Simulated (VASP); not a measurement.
# Si32N (a cell with a defect) in VASP: a series of runs, part 2 of 2

VASP 6.6.1. The steps go on from the part before.

### Step 3. Single point, PBE

Input file INCAR:

```
  ALGO = Normal
  EDIFF = 1E-6
  ENCUT = 520
  GGA = PE
  GGA_COMPAT = F
  ISIF = 2
  ISMEAR = -1
  LASPH = T
  LCHARG = T
  LELF = T
  LREAL = Auto
  LVHAR = T
  LWAVE = F
  NBANDS = 88
  NELECT = 134.0
  NELM = 120
  PREC = Accurate
  SIGMA = 0.01
```

Input file KPOINTS:

```
k-points
0
Gamma
  1 1 1
```

Input file POSCAR:

```
Si32N
1.0
   -5.4697269700      5.4697269700      5.4697269700
    5.4697269700     -5.4697269700      5.4697269700
    5.4697269700      5.4697269700     -5.4697269700
Si N
32 1
Direct
    0.0129857487      0.0201763270      0.2618244947
    0.0066569136      0.2478418955     -0.0175025190
    0.0180389260      0.5169183061      0.7639288072
   -0.0653855306      0.7475952680      0.5007858738
    0.2447190705     -0.0103739182     -0.0041523096
    0.2519901830      0.2591814926      0.7398203827
    0.2461826719      0.5026855116      0.5007899873
    0.2553588155      0.7482853390      0.2470403930
    0.5090989944      0.0020341052      0.7545587783
    0.5330115225      0.2435372931      0.5008017795
    0.4750226134      0.4764056806      0.2390848770
    0.5249568243      0.7661338533      0.0190800200
    0.7655914131     -0.1117740434      0.5007870621
    0.7548837488      0.2537754640      0.2376391924
    0.7496876942      0.4945959853      0.0057525723
    0.7367544161      0.7381365692      0.7625380614
   -0.0283931905      0.1123492093      0.5008292946
    0.0034490753      0.2561600438      0.2334723483
    0.0012615803      0.4990342324     -0.0009705238
   -0.0166944347      0.7456631789      0.7575253797
    0.2635405767      0.0053999953      0.2599914964
    0.2456784420      0.2315877021     -0.0230392670
    0.2707828943      0.5234922174      0.7681125627
    0.2622820130      0.7635932329      0.5007925469
    0.5030090195      0.0007844084      0.0025627422
    0.5043614636      0.2462153975      0.7416186443
    0.4973559037      0.4875321958      0.5008127490
    0.4979644350      0.7349185841      0.2456887716
    0.7530503849     -0.0099824910      0.7558840729
    0.8066134789      0.2616846340      0.5007855081
    0.7265625911      0.4889273294      0.2440509384
    0.7695451753      0.7554559894      0.0246710669
    0.1217042466     -0.1628013619      0.5007535138
```

Potentials or basis: VASP PAW PBE potentials, release 64 (Si, N).

On the command line:

```sh
$ cat potpaw_PBE.64/Si/POTCAR potpaw_PBE.64/N/POTCAR > POTCAR
$ mpirun -np 1 vasp_gam > vasp.out
```

OUTCAR:

```text
EDIFF = 1E-6
   ENCUT = 520
   GGA = PE
   ISIF = 2
   ISMEAR = -1
   LASPH = T
   LREAL = Auto
   NELECT = 134.0
   NELM = 120
   PREC = Accurate

 ion  position               nearest neighbor table
   1  0.013  0.020  0.262-  17 2.35  32 2.36  18 2.37  21 2.43
   2  0.007  0.248  0.982-  22 2.34  29 2.35  19 2.35  18 2.36
   3  0.018  0.517  0.764-  20 2.31  19 2.34  30 2.34  23 2.36
[... 347 lines left out ...]
  -------------------------------------------------------------------------------------
  Total        7.2659913      7.2713805     21.6411966      3.5465192     -4.0837917      4.0893552
  in kB       17.7847810     17.7979718     52.9706030      8.6807243     -9.9957924     10.0094100
  external PRESSURE =      29.5177853 kB  Pullay stress =       0.0000000 kB

 VOLUME and BASIS-vectors are now :
 -----------------------------------------------------------------------------
  energy-cutoff  :      520.00
  volume of cell :      654.57
      direct lattice vectors                 reciprocal lattice vectors
    -5.469726970  5.469726970  5.469726970     0.000000000  0.091412241  0.091412241
     5.469726970 -5.469726970  5.469726970     0.091412241  0.000000000  0.091412241
     5.469726970  5.469726970 -5.469726970     0.091412241  0.091412241  0.000000000

 POSITION                                       TOTAL-FORCE (eV/Angst)
 -----------------------------------------------------------------------------------
      1.47144      1.39278     -1.25072         0.000764     -0.004240     -0.000547
      6.69321      4.05478     -3.98195        -0.001287      0.001011     -0.001321
      6.90722      1.44975     -1.25241         0.004575     -0.001475      0.000253
      1.71622      3.76211      6.46207         0.006844     -0.005845     -0.011643
      9.52145      1.37258      1.30452        -0.000760     -0.001701      0.000590
      4.08595      4.00728     -1.25065         0.003130     -0.000313     -0.001305
[... 25 lines left out ...]
      0.05788      0.21201      8.20640         0.003265     -0.003040     -0.003902
      6.65254     -1.17457      2.50595         0.004370     -0.003801     -0.004308
 -----------------------------------------------------------------------------------
    total drift:                                0.009101     -0.008163     -0.013680

  FREE ENERGIE OF THE ION-ELECTRON SYSTEM (eV)
  ---------------------------------------------------
  free  energy   TOTEN  =      -171.2802519777 eV

  energy  without entropy=     -171.2802519776  energy(sigma->0) =     -171.28025198
```

OSZICAR:

```text
N       E                     dE             d eps       ncg     rms          rms(c)
DAV:   1     0.689998157512E+03    0.69000E+03   -0.58335E+04   176   0.133E+03
DAV:   2    -0.965826732320E+02   -0.78658E+03   -0.74799E+03   240   0.221E+02
DAV:   3    -0.175590323218E+03   -0.79008E+02   -0.77533E+02   224   0.653E+01
DAV:   4    -0.177659643234E+03   -0.20693E+01   -0.20576E+01   200   0.129E+01
DAV:   5    -0.177708844071E+03   -0.49201E-01   -0.49140E-01   208   0.210E+00    0.221E+01
DAV:   6    -0.171605486928E+03    0.61034E+01   -0.12808E+01   296   0.141E+01    0.133E+01
DAV:   7    -0.171477133039E+03    0.12835E+00   -0.82891E+00   192   0.671E+00    0.647E+00
DAV:   8    -0.171349498508E+03    0.12763E+00   -0.18994E+00   224   0.373E+00    0.216E+00
DAV:   9    -0.171259353758E+03    0.90145E-01   -0.44921E-01   272   0.243E+00    0.687E-01
DAV:  10    -0.171279587661E+03   -0.20234E-01   -0.18587E-01   192   0.965E-01    0.555E-01
DAV:  11    -0.171279593383E+03   -0.57224E-05   -0.29010E-02   216   0.467E-01    0.187E-01
DAV:  12    -0.171280062978E+03   -0.46959E-03   -0.41429E-03   192   0.225E-01    0.956E-02
DAV:  13    -0.171280212423E+03   -0.14944E-03   -0.87158E-04   208   0.690E-02    0.480E-02
DAV:  14    -0.171280269567E+03   -0.57145E-04   -0.12631E-04   224   0.399E-02    0.318E-02
DAV:  15    -0.171280251648E+03    0.17919E-04   -0.46682E-05   216   0.231E-02    0.137E-02
DAV:  16    -0.171280252407E+03   -0.75886E-06   -0.22585E-05   208   0.112E-02    0.538E-03
DAV:  17    -0.171280251978E+03    0.42935E-06   -0.55426E-07   112   0.219E-03
   1 F= -.17128025E+03 E0= -.17128025E+03  d E =-.109328E-10
```

stdout:

```text
POSCAR found type information on POSCAR SiN
 POSCAR found :  2 types and      33 ions
 scaLAPACK will be used
 LDA part: xc-table for (Slater+PW92), standard interpolation
 POSCAR, INCAR and KPOINTS ok, starting setup
 FFT: planning ... GRIDC
 FFT: planning ... GRID_SOFT
 FFT: planning ... GRID
 WAVECAR not read
 entering main loop
 the old and the new charge density differ
 old charge density:   133.00000 new  134.00000
    0.221E+01
```

Wall time 4.7 min (1 thread of Intel Xeon 8481C, shared host); peak memory 0.63 GiB.

What came out:

* Free energy: -171.2803 eV
* Largest force: 0.023 eV/Å

Forces in eV/Å, atoms in the order of the input:
```
Si   0.001 -0.004 -0.001
Si  -0.001  0.001 -0.001
Si   0.005 -0.001  0.000
Si   0.007 -0.006 -0.012
Si  -0.001 -0.002  0.001
Si   0.003  0.000 -0.001
Si   0.007 -0.006  0.002
Si   0.004  0.003  0.003
Si  -0.004 -0.003  0.003
Si   0.004 -0.004 -0.004
Si  -0.006  0.000  0.006
Si   0.001  0.000  0.000
Si  -0.003  0.002  0.001
Si   0.002 -0.003  0.001
Si   0.002  0.002  0.001
Si  -0.001  0.006  0.006
Si  -0.008  0.004  0.000
Si  -0.003  0.001  0.000
Si  -0.003 -0.003 -0.003
Si  -0.005  0.001  0.003
Si  -0.001  0.003 -0.002
Si   0.004 -0.003 -0.004
Si   0.000  0.004  0.001
Si  -0.012  0.015  0.013
Si   0.003  0.003 -0.001
Si  -0.003  0.000 -0.003
Si  -0.001 -0.001 -0.001
Si  -0.001  0.000  0.000
Si   0.000  0.002  0.000
Si   0.008 -0.005 -0.003
Si  -0.003  0.004  0.003
Si   0.003 -0.003 -0.004
N    0.004 -0.004 -0.004
```

Levels at points of the mesh, in eV from the Fermi level:
| k point | band 63 | band 64 | band 65 | band 66 | band 67 | band 68 | band 69 | band 70 | band 71 | band 72 |
| --- | --- | --- | --- | --- | --- | --- | --- | --- | --- | --- |
| (0.00, 0.00, 0.00) | -0.96 | -0.77 | -0.74 | -0.60 | -0.25 | 0.26 | 0.55 | 0.73 | 0.76 | 1.00 |

Caveat: the k points lie up to 0.81 Å⁻¹ apart, too coarse for converged energies, forces and pressures; the cell carries a net charge on a neutralising background, which shifts energy and pressure; the cell is charged against a uniform background, so pressure and absolute levels hang on convention.

### Step 4. Single point, PBE

Input file INCAR:

```
SYSTEM = Si32N
PREC = Accurate
ENCUT = 520
EDIFF = 1E-6
ISMEAR = -1
SIGMA = 0.01
LREAL = Auto
LASPH = .True.
NELM = 120
ALGO = Normal
ISIF = 2
LWAVE = .False.
LCHARG = .False.
GGA = PE
NELECT = 134.0
NBANDS = 88
GGA_COMPAT = .False.
```

Input file KPOINTS:

```
regular mesh
0
Gamma
  1 1 1
  0 0 0
```

Input file POSCAR:

```
Si32N
1.0
   -5.4697269700      5.4697269700      5.4697269700
    5.4697269700     -5.4697269700      5.4697269700
    5.4697269700      5.4697269700     -5.4697269700
Si N
32 1
Direct
    0.0098804134      0.0230271477      0.2610406148
    0.0035515497      0.2506926743     -0.0182864041
    0.0149335746      0.5197690837      0.7631448659
   -0.0684909171      0.7504459963      0.5000019235
    0.2416137105     -0.0075230969     -0.0049362937
    0.2488848461      0.2620322914      0.7390364479
    0.2430772934      0.5055362696      0.5000060361
    0.2522534903      0.7511361484      0.2462565223
    0.5059936959      0.0048848723      0.7537748208
    0.5299061718      0.2463881073      0.5000178461
    0.4719172473      0.4792564613      0.2383010122
    0.5218514681      0.7689846828      0.0182960526
    0.7624860516     -0.1089232901      0.5000030956
    0.7517783911      0.2566262451      0.2368552083
    0.7465822953      0.4974466901      0.0049685874
    0.7336490482      0.7409873546      0.7617540572
   -0.0314985067      0.1151999729      0.5000453611
    0.0003436589      0.2590107551      0.2326883361
   -0.0018437757      0.5018850090     -0.0017545259
   -0.0197997665      0.7485139439      0.7567414572
    0.2604352130      0.0082507614      0.2592074821
    0.2425731092      0.2344384719     -0.0238232433
    0.2676775053      0.5263429372      0.7673285645
    0.2591767015      0.7664440105      0.5000086305
    0.4999036397      0.0036351188      0.0017787768
    0.5012561074      0.2490661897      0.7408347232
    0.4942506038      0.4903829728      0.5000288232
    0.4948591226      0.7377693993      0.2449048669
    0.7499450430     -0.0071316841      0.7551001238
    0.8035080784      0.2645354233      0.5000015673
    0.7234572440      0.4917781016      0.2432669805
    0.7664398371      0.7583067871      0.0238871948
    0.1185989104     -0.1599505484      0.4999696311
```

Potentials or basis: VASP PAW PBE potentials, release 64 (Si, N).

On the command line:

```sh
$ cat potpaw_PBE.64/Si/POTCAR potpaw_PBE.64/N/POTCAR > POTCAR
$ mpirun -np 1 vasp_gam > vasp.out
```

OUTCAR:

```text
SYSTEM = Si32N
   PREC = Accurate
   ENCUT = 520
   EDIFF = 1E-6
   ISMEAR = -1
   LREAL = Auto
   LASPH = .True.
   NELM = 120
   ISIF = 2
   GGA = PE
   NELECT = 134.0

 ion  position               nearest neighbor table
   1  0.010  0.023  0.261-  17 2.35  32 2.36  18 2.37  21 2.43
   2  0.004  0.251  0.982-  22 2.34  29 2.35  19 2.35  18 2.36
   3  0.015  0.520  0.763-  20 2.31  19 2.34  30 2.34  23 2.36
   4  0.932  0.750  0.500-  33 1.69  31 2.33  20 2.33  13 2.40  24 3.06
   5  0.242  0.992  0.995-  22 2.36  20 2.36  25 2.39  21 2.40
   6  0.249  0.262  0.739-  17 2.35  22 2.36  23 2.37  26 2.43
[... 345 lines left out ...]
  Total        7.2666786      7.2636566     21.6328156      3.5533213     -4.0836218      4.0878066
  in kB       17.7864632     17.7790664     52.9500891      8.6973735     -9.9953766     10.0056196
  external PRESSURE =      29.5052062 kB  Pullay stress =       0.0000000 kB

 VOLUME and BASIS-vectors are now :
 -----------------------------------------------------------------------------
  energy-cutoff  :      520.00
  volume of cell :      654.57
      direct lattice vectors                 reciprocal lattice vectors
    -5.469726970  5.469726970  5.469726970     0.000000000  0.091412241  0.091412241
     5.469726970 -5.469726970  5.469726970     0.091412241  0.000000000  0.091412241
     5.469726970  5.469726970 -5.469726970     0.091412241  0.091412241  0.000000000

 POSITION                                       TOTAL-FORCE (eV/Angst)
 -----------------------------------------------------------------------------------
      1.49973      1.35591     -1.24783         0.002560     -0.001317     -0.000566
      6.72150      4.01791     -3.97906         0.001577     -0.000752      0.000245
      6.93551      1.41288     -1.24952         0.003371      0.001600      0.000004
      1.74451      3.72524      6.46496         0.009152     -0.009182     -0.013840
      9.54974      1.33571      1.30741         0.000325     -0.002228      0.000101
      4.11424      3.97041     -1.24775         0.001373     -0.002217     -0.000414
[... 25 lines left out ...]
      0.08617      0.17514      8.20929         0.003631     -0.004579     -0.004024
      6.68083     -1.21144      2.50885         0.004734     -0.004405     -0.004097
 -----------------------------------------------------------------------------------
    total drift:                               -0.009532      0.009928     -0.012098

  FREE ENERGIE OF THE ION-ELECTRON SYSTEM (eV)
  ---------------------------------------------------
  free  energy   TOTEN  =      -171.2798112627 eV

  energy  without entropy=     -171.2798112627  energy(sigma->0) =     -171.27981126
```

OSZICAR:

```text
N       E                     dE             d eps       ncg     rms          rms(c)
DAV:   1     0.690124142895E+03    0.69012E+03   -0.58337E+04   176   0.133E+03
DAV:   2    -0.965378310564E+02   -0.78666E+03   -0.74749E+03   240   0.220E+02
DAV:   3    -0.175279207643E+03   -0.78741E+02   -0.76984E+02   216   0.653E+01
DAV:   4    -0.177651345459E+03   -0.23721E+01   -0.23530E+01   216   0.139E+01
DAV:   5    -0.177707802704E+03   -0.56457E-01   -0.56369E-01   208   0.217E+00    0.221E+01
DAV:   6    -0.171607812146E+03    0.61000E+01   -0.12596E+01   288   0.141E+01    0.133E+01
DAV:   7    -0.171474624057E+03    0.13319E+00   -0.82378E+00   192   0.670E+00    0.648E+00
DAV:   8    -0.171342818783E+03    0.13181E+00   -0.18175E+00   224   0.365E+00    0.211E+00
DAV:   9    -0.171260089300E+03    0.82729E-01   -0.38919E-01   272   0.234E+00    0.684E-01
DAV:  10    -0.171278992319E+03   -0.18903E-01   -0.17150E-01   192   0.927E-01    0.542E-01
DAV:  11    -0.171279190023E+03   -0.19770E-03   -0.26818E-02   224   0.452E-01    0.187E-01
DAV:  12    -0.171279611475E+03   -0.42145E-03   -0.38041E-03   192   0.218E-01    0.907E-02
DAV:  13    -0.171279773668E+03   -0.16219E-03   -0.81417E-04   200   0.674E-02    0.435E-02
DAV:  14    -0.171279824844E+03   -0.51176E-04   -0.11612E-04   240   0.373E-02    0.291E-02
DAV:  15    -0.171279810285E+03    0.14559E-04   -0.44039E-05   232   0.224E-02    0.120E-02
DAV:  16    -0.171279811683E+03   -0.13980E-05   -0.17742E-05   192   0.101E-02    0.465E-03
DAV:  17    -0.171279811263E+03    0.42031E-06   -0.58183E-07   112   0.249E-03
   1 F= -.17127981E+03 E0= -.17127981E+03  d E =-.123388E-10
```

stdout:

```text
POSCAR found type information on POSCAR SiN
 POSCAR found :  2 types and      33 ions
 scaLAPACK will be used
 LDA part: xc-table for (Slater+PW92), standard interpolation
 POSCAR, INCAR and KPOINTS ok, starting setup
 FFT: planning ... GRIDC
 FFT: planning ... GRID_SOFT
 FFT: planning ... GRID
 WAVECAR not read
 entering main loop
 the old and the new charge density differ
 old charge density:   133.00000 new  134.00000
    0.221E+01
```

Wall time 1.8 min (1 thread of Intel Xeon 8481C, shared host); peak memory 0.63 GiB.

Results:

```
Free energy   : -171.2798 eV
Largest force : 0.020 eV/Å
```

Forces in eV/Å, atoms in the order of the input:
```
Si   0.003 -0.001 -0.001
Si   0.002 -0.001  0.000
Si   0.003  0.002  0.000
Si   0.009 -0.009 -0.014
Si   0.000 -0.002  0.000
Si   0.001 -0.002  0.000
Si   0.008 -0.008  0.006
Si   0.005  0.005  0.003
Si  -0.005 -0.005  0.004
Si   0.003 -0.003 -0.007
Si  -0.005  0.003  0.005
Si   0.001 -0.001  0.000
Si   0.000  0.001  0.003
Si  -0.002 -0.002  0.000
Si   0.002  0.000  0.000
Si  -0.003  0.005  0.005
Si  -0.009  0.008 -0.003
Si  -0.007  0.002  0.002
Si  -0.007  0.001 -0.001
Si  -0.005  0.000  0.003
Si  -0.002  0.000 -0.002
Si   0.004 -0.004 -0.004
Si  -0.003  0.006  0.002
Si  -0.011  0.011  0.013
Si  -0.001  0.007  0.000
Si   0.000  0.001 -0.003
Si   0.001 -0.001  0.000
Si   0.000  0.000  0.000
Si   0.000  0.001  0.000
Si   0.009 -0.008 -0.004
Si   0.000  0.005  0.003
Si   0.004 -0.005 -0.004
N    0.005 -0.004 -0.004
```

Levels at points of the mesh, in eV from the Fermi level:
| k point | band 64 | band 65 | band 66 | band 67 | band 68 | band 69 | band 70 | band 71 |
| --- | --- | --- | --- | --- | --- | --- | --- | --- |
| (0.00, 0.00, 0.00) | -0.77 | -0.74 | -0.60 | -0.25 | 0.27 | 0.55 | 0.73 | 0.76 |

Caveat: the k points lie up to 0.81 Å⁻¹ apart, too coarse for converged energies, forces and pressures; the cell carries a net charge on a neutralising background, which shifts energy and pressure; the cell is charged against a uniform background, so pressure and absolute levels hang on convention.
